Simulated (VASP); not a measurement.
Here is a VASP 6.6.1 calculation.

File INCAR:

```
ALGO = Normal ; EDIFF = 1E-6
ENCUT = 500 ; GGA = PE
GGA_COMPAT = F ; ISIF = 2
ISMEAR = 0 ; ISPIN = 2
LASPH = T ; LCHARG = F
LMAXMIX = 4 ; LORBIT = 11
LREAL = F ; LWAVE = F
MAGMOM = 1 1 1 ; NBANDS = 32
NELM = 200 ; PREC = Accurate
SIGMA = 0.1
```

File KPOINTS:

```
k-points
0
Gamma
  6 6 4
```

Contents of POSCAR:

```
Ru2Rh
1.0
    2.7095439407      0.0000000000      0.0000000000
    0.0000000000      2.7095439407      0.0000000000
    0.0000000000      0.0000000000      6.0848007819
Ru Rh
2 1
Direct
    0.5000000000      0.5000000000      0.3154540710
    0.5000000000      0.5000000000      0.6845459290
    0.0000000000      0.0000000000      0.0000000000
```

Potentials or basis: VASP PAW PBE potentials, release 64 (Ru_pv, Rh_pv).

Launch:

```sh
$ cat potpaw_PBE.64/Ru_pv/POTCAR potpaw_PBE.64/Rh_pv/POTCAR > POTCAR
$ mpirun -np 1 vasp_std > vasp.out
```

(1) What does it give for the largest force?

(2) What does it give for the net moment?

(3) Predict the pressure.

Results:

(1) 0.131 eV/Å.

(2) 0.00 μB per cell.

(3) 0.3 GPa.

Caveat: the k points lie up to 0.39 Å⁻¹ apart.

Timing: a run of the PBE single point behind this (3 atoms in its input) took 49 s of wall time on one MPI rank of Intel Xeon. The host was shared with other jobs, which can slow a run.
